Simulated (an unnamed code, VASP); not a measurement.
## SiNi in VASP and in the unnamed code

INCAR

```
SYSTEM = SiNi
  PREC = Accurate
  ENCUT = 690
  EDIFF = 1E-6
  ISMEAR = -1
  SIGMA = 0.05
  LREAL = .FALSE.
  LASPH = .TRUE.
  NELM = 200
  ALGO = Normal
  ISIF = 2
  LWAVE = .FALSE.
  LCHARG = .FALSE.
  ISPIN = 2
  MAGMOM = 1 1 0 0
  LORBIT = 11
  LMAXMIX = 4
  GGA = CA
  NBANDS = 34
  GGA_COMPAT = .FALSE.
```

The input KPOINTS:

```
Automatic mesh
0
G
  9 8 6
  0 0 0
```

Contents of POSCAR:

```
SiNi
1.0
    2.9814957675      0.0000000000      0.0000000000
    0.0000000000      3.3234926684      0.0000000000
    0.0000000000      0.0000000000      4.7389991708
Ni Si
2 2
Direct
    0.5000000000      0.5000000000      0.3424955900
    0.0000000000      0.0000000000      0.6575044100
    0.5000000000      0.5000000000      0.8431431600
    0.0000000000      0.0000000000      0.1568568400
```

Contents of input.yaml:

```yaml
crystal:
  lattice:
    - [2.9814957675, 0.0, 0.0]
    - [0.0, 3.3234926684, 0.0]
    - [0.0, 0.0, 4.7389991708]
  atoms:
    - { symbol: Ni, position: [0.5, 0.5, 0.34249559], spin: 1.0 }
    - { symbol: Ni, position: [0.0, 0.0, 0.65750441], spin: 1.0 }
    - { symbol: Si, position: [0.5, 0.5, 0.84314316] }
    - { symbol: Si, position: [0.0, 0.0, 0.15685684] }
hamiltonian:
  xc: lda
  pseudopotentials: { kind: paw }
magnetization:
  spin_polarized: true
kpoints:
  mp_grid: { grid: [9, 8, 6] }
scf:
  occupations: { method: fermi_dirac, width: 0.05 }
output:
  forces: true
  stress: true
  eigenvalues: true
```

Alike in both runs: task single point; functional LDA; k mesh 9 × 8 × 6; occupations fermi-dirac, width 0.05 eV; collinear spin.

```csv
,VASP,unnamed code
version,VASP 6.6.1,unnamed code
potentials or method,"VASP PAW LDA potentials, release 64 (Ni_sv_GW, Si)",unnamed-code PAW
plane-wave cutoff (eV),690,420
valence electrons in the cell,44,44
```

|  | VASP | unnamed code | unnamed code less VASP |
| --- | --- | --- | --- |
| gap on the k mesh at the Fermi level (eV) | none | none | - |
| pressure (GPa) | -12.2 | -11.7 | +0.44 |
| traceless stress, the component that is largest in VASP (GPa) | -3.03 | -3.18 | -0.150 |
| rms of the force components (eV/Å) | 0.126 | 0.136 | +0.0098 |
| net moment per atom (μB) | 0.00 | 0.00 | 0.000 |

LDA's correlation is that of Perdew and Zunger in VASP and of Perdew and Wang (1992) in the unnamed code. Atom by atom the forces differ by 0.013 eV/Å (rms over components). A gap of «none» marks a metal or a gap that the smearing closes.

Time and hardware:

|  | VASP | unnamed code |
| --- | --- | --- |
| wall time | not given | 10 s |
| run on | 1 core | 2 threads |
| processor | AMD EPYC 7R32 (Zen 2) | Arm Neoverse V1 |
| launch command | `mpirun -np 1 vasp_std > vasp.out` | `dft run input.yaml --threads 2 --pin off --max-ram 5632MiB --backend cpu --events-out ev --progress --plain --runs-dir out` |

Each run was timed once on a host shared with other jobs, which can slow it. A run may also have computed things that aren't shown. The unnamed code was a development build. These times show the scale of the cost.
